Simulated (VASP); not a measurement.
Ga4As3P:

```xyz
8
Lattice="3.8849 0.0000 0.0000 0.0000 3.8849 0.0000 0.0000 0.0000 10.9882" Properties=species:S:1:pos:R:3 pbc="T T T"
Ga    1.9425    0.0000    6.8676
Ga    0.0000    1.9425    9.6147
Ga    1.9425    0.0000    1.3735
Ga    0.0000    1.9425    4.1206
P     0.0000    0.0000    5.4941
As    0.0000    0.0000    0.0000
As    1.9425    1.9425    2.7471
As    1.9425    1.9425    8.2412
```

```yaml
Program: VASP 6.6.1
Task: relaxation of cell and atoms
Functional: PBE
Potentials_or_basis: VASP PAW PBE potentials, release 64 (Ga_d, P, As)
Cutoff: 600 eV
k_mesh: 4 × 4 × 2
Occupations: gaussian, width 0.1 eV
Spin: no spin polarisation
```

At the start: pressure 8.8 GPa; volume 20.73 Å³/atom.

How do energy, volume and symmetry change on relaxing?

Over 10 steps the energy falls by 65.5 meV/atom and the volume is 22.97 Å³/atom (+10.8 %); space group P-4m2 (No. 115, to 0.1 Å) before and after.

The path:
```csv
step,energy change (eV),largest force (eV/Å),pressure (GPa),volume (Å³)
1,0.0000,0.8503,8.77,165.84
2,-0.4001,0.2075,-2.93,194.59
3,-0.4945,0.3260,-0.20,184.83
4,-0.4943,0.3348,0.05,184.44
5,-0.5067,0.1976,0.03,184.16
6,-0.5163,0.1623,0.14,183.71
7,-0.5169,0.1595,0.20,183.56
8,-0.5219,0.0885,-0.14,184.46
9,-0.5224,0.0731,-0.26,184.80
10,-0.5237,0.0375,0.11,183.78
```

Final structure:
```xyz
8
Lattice="4.0437 0.0000 0.0000 0.0000 4.0437 0.0000 0.0000 0.0000 11.2394" Properties=species:S:1:pos:R:3 pbc="T T T"
Ga    2.0218    0.0000    6.9493
Ga    4.0437    2.0218    9.8072
Ga    2.0218    0.0000    1.4321
Ga    0.0000    2.0218    4.2901
P     0.0000    0.0000    5.6197
As    0.0000    0.0000    0.0000
As    2.0218    2.0218    2.8622
As    2.0218    2.0218    8.3771
```

The PBE cell relaxation behind this (8 atoms in its input) needed 5.8 min on one MPI rank of Intel Xeon 6975P-C (Granite Rapids). Launch command: `mpirun -np 1 vasp_std > vasp.out`. The host was shared with other jobs, which can slow a run.
